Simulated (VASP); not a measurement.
**Ga2TeS5: single point with PBE**

Ga2TeS5:

```xyz
8
Lattice="3.7205 0.0000 0.0000 -1.8603 3.2221 0.0000 0.0000 0.0000 15.9101" Properties=species:S:1:pos:R:3 pbc="T T T"
Ga    0.0000    2.1480    4.8824
Ga    1.8603    1.0740    1.1456
Te    0.0000    2.1480   10.9601
S     1.8603    1.0740    5.8937
S     0.0000    2.1480    2.6561
S     0.0000    0.0000    0.0265
S     0.0000    0.0000    9.3599
S     1.8603    1.0740   12.5515
```

| Item | Value |
| --- | --- |
| Program | VASP 6.6.1 |
| Task | single point |
| Functional | PBE |
| Potentials or basis | VASP PAW PBE potentials, release 64 (Ga_d, Te, S) |
| Cutoff | 500 eV |
| k mesh | 4 × 4 × 1 |
| Occupations | gaussian, width 0.15 eV |
| Spin | no spin polarisation |

```json
{
  "Pressure": "0.0 GPa",
  "Largest force": "0.051 eV/Å",
  "Band gap on the k mesh": "1.15 eV (least direct gap 1.56 eV)"
}
```

Forces in eV/Å, atoms in the order of the input:
```
Ga   0.000  0.000  0.051
Ga   0.000  0.000 -0.011
Te   0.000  0.000  0.009
S    0.000  0.000 -0.044
S    0.000  0.000  0.000
S    0.000  0.000  0.004
S    0.000  0.000  0.038
S    0.000  0.000 -0.046
```

Stress tensor (GPa, compression positive):
```
-0.08  0.00  0.00
 0.00 -0.08  0.00
 0.00  0.00  0.08
```

Levels at points of the mesh, in eV from the valence-band top:
```csv
k point,band 28,band 29,band 30,band 31,band 32,band 33,band 34,band 35
"(0.00, 0.00, 0.00)",-0.55,-0.43,-0.43,-0.41,1.15,1.50,1.94,1.94
"(0.50, 0.00, 0.00)",-1.13,-1.03,-0.66,-0.37,1.61,2.17,2.30,3.10
```

It took 52 s on 1 thread of Intel Xeon 8481C, with other jobs on the host, peak memory 0.29 GiB.

Caveat: the k points lie up to 0.49 Å⁻¹ apart; spin-orbit coupling is left out, which moves the levels of the heavy elements; this functional lacks dispersion, which binds layers or chains, so the pressure and a relaxed spacing across them are unreliable. A k mesh can miss the band edges.
